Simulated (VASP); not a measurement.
# MoS2 (v_n3.pb) in VASP: single point with PBEsol+D4

Aim: the single point of MoS2 (v_n3.pb) with PBEsol+D4.

All numbers are computed with VASP 6.6.1; they aren't measurements. Logs are shortened: lines on timing, memory, paths and dates and some standing lists are left out, and cuts for length are marked.

## Step 1: The cell of the first run

The cell holds a slab with vacuum, 3 atoms: a = 3.125 Å, b = 3.125 Å, c = 25.157 Å, α = 90.00°, β = 90.00°, γ = 120.00°.

## Step 2: Single point, PBEsol+D4

The input, INCAR:

```
ALGO = Normal ; DIPOL = 0.5 0.5 0.644
EDIFF = 1E-6 ; ENCUT = 400
GGA = PS ; GGA_COMPAT = False
IDIPOL = 3 ; ISIF = 2
ISMEAR = 0 ; IVDW = 13
LASPH = True ; LCHARG = True
LDIPOL = True ; LELF = True
LREAL = False ; LVACPOTAV = True
LVHAR = True ; LWAVE = False
NBANDS = 20 ; NELM = 120
NELMDL = -8 ; PREC = Accurate
SIGMA = 0.04
```

The input, KPOINTS:

```
k-points
0
Gamma
  12 12 1
```

The input, POSCAR:

```
MoS2
1.0
    3.1251710931      0.0000000000      0.0000000000
   -1.5625855466      2.7064775578      0.0000000000
    0.0000000000      0.0000000000     25.1567271062
S Mo
2 1
Direct
    0.6666666667      0.3333333333      0.5808879097
    0.6666666667      0.3333333333      0.7059639154
    0.3333333333      0.6666666667      0.6438664743
```

Potentials or basis: VASP PAW PBE potentials, release 64 (S, Mo_sv).

On the command line:

```
$ cat potpaw_PBE.64/S/POTCAR potpaw_PBE.64/Mo_sv/POTCAR > POTCAR
$ mpirun -np 1 vasp_std > vasp.out
```

OUTCAR:

```text
EDIFF = 1E-6
   ENCUT = 400
   GGA = PS
   ISIF = 2
   ISMEAR = 0
   IVDW = 13
   LASPH = True
   LREAL = False
   NELM = 120
   NELMDL = -8
   PREC = Accurate

 ion  position               nearest neighbor table
   1  0.667  0.333  0.581-   3 2.40   3 2.40   3 2.40
   2  0.667  0.333  0.706-   3 2.39   3 2.39   3 2.39
   3  0.333  0.667  0.644-   2 2.39   2 2.39   2 2.39   1 2.40   1 2.40   1 2.40

  LATTYP: Found a hexagonal cell.
 ALAT       =     3.1251710931
 C/A-ratio  =     8.0497119539

  Lattice vectors:

 A1 = (   3.1251710931,   0.0000000000,   0.0000000000)
 A2 = (  -1.5625855466,   2.7064775578,   0.0000000000)
 A3 = (   0.0000000000,   0.0000000000,  25.1567271062)

Analysis of symmetry for initial positions (statically):
=====================================================================
 Subroutine PRICEL returns:
 Original cell was already a primitive cell.

 Routine SETGRP: Setting up the symmetry group for a
 hexagonal supercell.

 Subroutine GETGRP returns: Found  6 space group operations
 (whereof  6 operations were pure point group operations)
 out of a pool of 24 trial point group operations.

The static configuration has the point symmetry C_3v.

Analysis of symmetry for dynamics (positions and initial velocities):
=====================================================================
 Subroutine PRICEL returns:
 Original cell was already a primitive cell.

 Routine SETGRP: Setting up the symmetry group for a
 hexagonal supercell.

 Subroutine GETGRP returns: Found  6 space group operations
 (whereof  6 operations were pure point group operations)
 out of a pool of 24 trial point group operations.

The dynamic configuration has the point symmetry C_3v.

 Subroutine INISYM returns: Found  6 space group operations
 (whereof  6 operations are pure point group operations),
 and found     1 'primitive' translations

----------------------------------------------------------------------------------------

                                     Primitive cell

  volume of cell :     212.7808

  direct lattice vectors                    reciprocal lattice vectors
     3.125171093  0.000000000  0.000000000     0.319982481  0.184741972  0.000000000
    -1.562585547  2.706477558  0.000000000     0.000000000  0.369483943  0.000000000
     0.000000000  0.000000000 25.156727106     0.000000000  0.000000000  0.039750799

  length of vectors
     3.125171093  3.125171093 25.156727106     0.369483943  0.369483943  0.039750799

  position of ions in fractional coordinates (direct lattice)
     0.666666667  0.333333333  0.580887910
     0.666666667  0.333333333  0.705963915
     0.333333333  0.666666667  0.643866474

  ion indices of the primitive-cell ions
   primitive index   ion index
                 1           1
                 2           2
                 3           3

----------------------------------------------------------------------------------------

 KPOINTS: k-points

Automatic generation of k-mesh.
 Grid dimensions read from file:
 generate k-points for:   12   12    1

 Generating k-lattice:

  Cartesian coordinates                     Fractional coordinates (reciprocal lattice)
     0.026665207  0.015395164  0.000000000     0.083333333  0.000000000  0.000000000
     0.000000000  0.030790329  0.000000000     0.000000000  0.083333333  0.000000000
     0.000000000  0.000000000  0.039750799     0.000000000  0.000000000  1.000000000

  Length of vectors
     0.030790329  0.030790329  0.039750799

  Shift w.r.t. Gamma in fractional coordinates (k-lattice)
     0.000000000  0.000000000  0.000000000

 Subroutine IBZKPT returns following result:
 ===========================================

 Found     19 irreducible k-points:

 Following reciprocal coordinates:
            Coordinates               Weight
  0.000000  0.000000  0.000000      1.000000
  0.083333  0.000000  0.000000      6.000000
  0.166667  0.000000  0.000000      6.000000
  0.250000  0.000000  0.000000      6.000000
  0.333333 -0.000000  0.000000      6.000000
  0.416667 -0.000000  0.000000      6.000000
[... 11 lines left out ...]
  0.333333  0.250000  0.000000     12.000000
  0.333333  0.333333  0.000000      2.000000
   k-points           NKPTS =     19   k-points in BZ     NKDIM =     19   number of bands    NBANDS=     20
   number of dos      NEDOS =    301   number of ions     NIONS =      3
   total plane-waves  NPLWV =  67200
   dimension x,y,z NGX =    20 NGY =   20 NGZ =  168
   dimension x,y,z NGXF=    40 NGYF=   40 NGZF=  336
   ions per type =               2   1
   NGX,Y,Z   is equivalent  to a cutoff of  10.64, 10.64, 11.10 a.u.
   NGXF,Y,Z  is equivalent  to a cutoff of  21.28, 21.28, 22.20 a.u.
 SYSTEM =  unknown system
   PREC   = accura    normal or accurate (medium, high low for compatibility)
   ISTART =      0    job   : 0-new  1-cont  2-samecut
   ICHARG =      2    charge: 1-file 2-atom 10-const
   ISPIN  =      1    spin polarized calculation?
   LNONCOLLINEAR =      F non collinear calculations
   LSORBIT =      F    spin-orbit coupling
   LASPH  =      T    aspherical Exc in radial PAW
   ENCUT  =  400.0 eV  29.40 Ry    5.42 a.u.   5.10  5.10 41.02*2*pi/ulx,y,z
   NELM   =    120;   NELMIN=  2; NELMDL= -8     # of ELM steps
   EDIFF  = 0.1E-05   stopping-criterion for ELM
   LREAL  =      F    real-space projection
   EDIFFG = 0.1E-04   stopping-criterion for IOM
   NSW    =      0    number of steps for IOM
   IBRION =     -1    ionic relax: 0-MD 1-quasi-New 2-CG
   NFREE  =      0    steps in history (QN), initial steepest desc. (CG)
   ISIF   =      2    stress and relaxation
   ISYM   =      2    0-nonsym 1-usesym 2-fastsym
   POTIM  = 0.5000    time-step for ionic-motion
   TEBEG  =    0.0;   TEEND  =   0.0 temperature during run
   PSTRESS=    0.0 pullay stress
   NELECT =      26.0000    total number of electrons
   NUPDOWN=      -1.0000    fix difference up-down
   EMIN   =  10.00;   EMAX   =-10.00  energy-range for DOS
   EFERMI =   0.00;   METHOD = LEGACY
   ISMEAR =     0;   SIGMA  =   0.04  broadening in eV -4-tet -1-fermi 0-gaus
   EFERMI_NEDOS =   21; number of points for ismear=-14 and -15
   IALGO  =     38    algorithm
   IMIX   =      4    mixing-type and parameters
     AMIX     =   0.40;   BMIX     =  1.00
     AMIX_MAG =   1.60;   BMIX_MAG =  1.00
  volume/ion in A,a.u.               =      70.93       478.64
  Fermi-wavevector in a.u.,A,eV,Ry     =   0.812372  1.535161  8.979150  0.659949
  Thomas-Fermi vector in A             =   1.921903
   LORBIT       =      0    0 simple, 1 ext, 2 COOP (PROOUT), +10 PAW based schemes
   GGA     = PS    functional components
   LHFCALC =     F    Hartree Fock is set to
   AEXX    =    0.0000 exact exchange contribution
   IVDW    =    13    specifies the selected vdW correction
   LEPSILON=     F    determine dielectric tensor
   LRPA    =     F    only Hartree local field effects (RPA)
 non-spin polarized calculation
 Gauss-broadening in eV      SIGMA  =   0.04
  energy-cutoff  :      400.00
  volume of cell :      212.78
 maximum number of plane-waves:      3891
   NGX = 11   NGY = 11   NGZ = 83

 dipolmoment           0.000000      0.000000     -0.000544 electrons x Angstroem

 number of electron      26.0000003 magnetization

 dipolmoment           0.000000      0.000000      0.000792 electrons x Angstroem

 Free energy of the ion-electron system (eV)
  ---------------------------------------------------
  ext. energy  EPLUGINS =         0.00000000
  ---------------------------------------------------
  free energy    TOTEN  =       -23.41691854 eV

  energy without entropy =      -23.41691854  energy(sigma->0) =      -23.41691854

 E-fermi :  -2.4039     XC(G=0):  -3.1168

 val. band max:       -2.7139629541   @ k =   0.3333   0.3333   0.0000
 cond. band min:      -0.8257836634   @ k =   0.3333   0.3333   0.0000
 fundamental gap:      1.8881792907
 Fermi energy:        -2.4038788753

 k-point     1 :       0.0000    0.0000    0.0000
  band No.  band energies     occupation
      1     -63.4142      2.00000
      2     -37.6371      2.00000
      3     -37.3504      2.00000
      4     -37.3504      2.00000
      5     -16.9661      2.00000
      6     -15.6458      2.00000
[... 12 lines left out ...]
     19       2.8971      0.00000
     20       3.3391      0.00000

 k-point     2 :       0.0833    0.0000    0.0000
  band No.  band energies     occupation
      1     -63.4110      2.00000
      2     -37.6310      2.00000
      3     -37.3814      2.00000
      4     -37.3573      2.00000
      5     -16.8545      2.00000
      6     -15.5983      2.00000
[... 12 lines left out ...]
     19       3.0388      0.00000
     20       3.5007      0.00000

 k-point     3 :       0.1667    0.0000    0.0000
  band No.  band energies     occupation
      1     -63.4022      2.00000
      2     -37.6142      2.00000
      3     -37.4659      2.00000
      4     -37.3766      2.00000
      5     -16.5361      2.00000
      6     -15.4628      2.00000
[... 12 lines left out ...]
     19       3.4523      0.00000
     20       3.9295      0.00000

 k-point     4 :       0.2500    0.0000    0.0000
  band No.  band energies     occupation
      1     -63.3901      2.00000
      2     -37.5913      2.00000
      3     -37.5797      2.00000
      4     -37.4026      2.00000
      5     -16.0621      2.00000
      6     -15.2628      2.00000
[... 314 lines left out ...]
 k-point    18 :       0.3333    0.2500    0.0000
  band No.  band energies     occupation
      1     -63.3615      2.00000
      2     -37.7239      2.00000
      3     -37.5863      2.00000
      4     -37.5364      2.00000
      5     -14.6827      2.00000
      6     -14.6342      2.00000
[... 12 lines left out ...]
     19       5.5689      0.00000
     20       6.6525      0.00000

 k-point    19 :       0.3333    0.3333    0.0000
  band No.  band energies     occupation
      1     -63.3599      2.00000
      2     -37.6895      2.00000
      3     -37.6398      2.00000
      4     -37.5333      2.00000
      5     -14.6158      2.00000
      6     -14.5624      2.00000
[... 12 lines left out ...]
     19       4.8602      0.00000
     20       6.9451      0.00000

------------------------ aborting loop because EDIFF is reached ----------------------------------------

  DFT-D4 for vdW energy calculation

  Edisp (eV):   -0.51329

  FORCE on cell =-STRESS in cart. coord.  units (eV):
  Direction    XX          YY          ZZ          XY          YZ          ZX
  --------------------------------------------------------------------------------------
  -------------------------------------------------------------------------------------
  Total      -0.33740    -0.33740    -0.82853     0.00000     0.00000    -0.00000
  in kB      -2.54049    -2.54049    -6.23859     0.00000     0.00000    -0.00000
  external pressure =       -3.77 kB  Pullay stress =        0.00 kB

 VOLUME and BASIS-vectors are now :
 -----------------------------------------------------------------------------
  energy-cutoff  :      400.00
  volume of cell :      212.78
      direct lattice vectors                 reciprocal lattice vectors
     3.125171093  0.000000000  0.000000000     0.319982481  0.184741972  0.000000000
    -1.562585547  2.706477558  0.000000000     0.000000000  0.369483943  0.000000000
     0.000000000  0.000000000 25.156727106     0.000000000  0.000000000  0.039750799

 POSITION                                       TOTAL-FORCE (eV/Angst)
 -----------------------------------------------------------------------------------
      1.56259      0.90216     14.61324        -0.000000      0.000000      0.400844
      1.56259      0.90216     17.75974         0.000000     -0.000000     -0.056458
     -0.00000      1.80432     16.19757         0.000000     -0.000000     -0.344386
 -----------------------------------------------------------------------------------
    total drift:                                0.000001     -0.000001     -0.000825

  FREE ENERGIE OF THE ION-ELECTRON SYSTEM (eV)
  ---------------------------------------------------
  free  energy   TOTEN  =       -23.9302085940 eV

  energy  without entropy=      -23.9302085940  energy(sigma->0) =      -23.93020859

 vacuum level on the upper side and lower side of the slab         3.194         3.177
```

Run time: 56 s. Hardware: 1 thread of Intel Xeon 6975P-C (Granite Rapids), shared host; peak memory 0.25 GiB.

Results:

| Quantity | Value |
| --- | --- |
| Free energy | -23.9302 eV |
| Largest force | 0.401 eV/Å |
| Band gap on the k mesh | 1.89 eV, direct |
| Dispersion energy per atom | -0.171 eV |

Forces on the atoms (eV/Å):
```
S    0.000  0.000  0.401
S    0.000  0.000 -0.056
Mo   0.000  0.000 -0.344
```

Levels at points of the mesh, in eV from the valence-band top:
```tsv
k point	band 9	band 10	band 11	band 12	band 13	band 14	band 15	band 16	band 17	band 18
(0.00, 0.00, 0.00)	-2.55	-1.96	-1.39	-1.39	-0.19	2.91	2.91	3.16	3.16	5.48
(0.50, 0.00, 0.00)	-4.19	-3.16	-2.02	-0.83	-0.68	2.47	2.94	3.93	4.45	6.22
```

Caveat: the PAW data sets were made with another functional, which shifts forces and pressure a little.
